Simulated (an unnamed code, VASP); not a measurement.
## Two plane-wave programs on BN

```xyz
2
Lattice="0.9041 0.5220 6.6711 -0.9041 0.5220 6.6711 0.0000 -1.0440 6.6711" Properties=species:S:1:pos:R:3 pbc="T T T"
B     0.0000    0.0000    0.0000
N     0.0000    0.0000   10.0066
```

Alike in both runs: functional r2SCAN; k mesh 12 × 12 × 12; occupations gaussian, width 0.1 eV; no spin polarisation.

The unnamed code relaxed the structure, and its values are those at the end. VASP's run is a single point on that final structure, the one shown.

```csv
,VASP,unnamed code
version,VASP 6.6.1,unnamed code
potentials or method,"VASP PAW PBE potentials, release 64 (B, N)","scalar-relativistic, plane waves, PAW"
plane-wave cutoff (eV),520,500
valence electrons in the cell,8,8
```

```tsv
	VASP	unnamed code	unnamed code less VASP
gap on the k mesh at the Fermi level (eV)	none	none	-
pressure (GPa)	0.1	0.0	-0.05
```

VASP's potentials were made for PBE, not for r2SCAN. A gap of «none» marks a metal or a gap that the smearing closes.

Run times:

- unnamed code: 163 s of wall time on 1 thread of an Arm Neoverse V2, started by `dft run input.yaml --threads 1 --pin off --max-ram 3072MiB --backend cpu --events-out ev --progress --plain --runs-dir out`.

Each run was timed once on a host shared with other jobs, which can slow it. The unnamed code's time covers its whole relaxation, of 30 steps. The unnamed code was a development build.
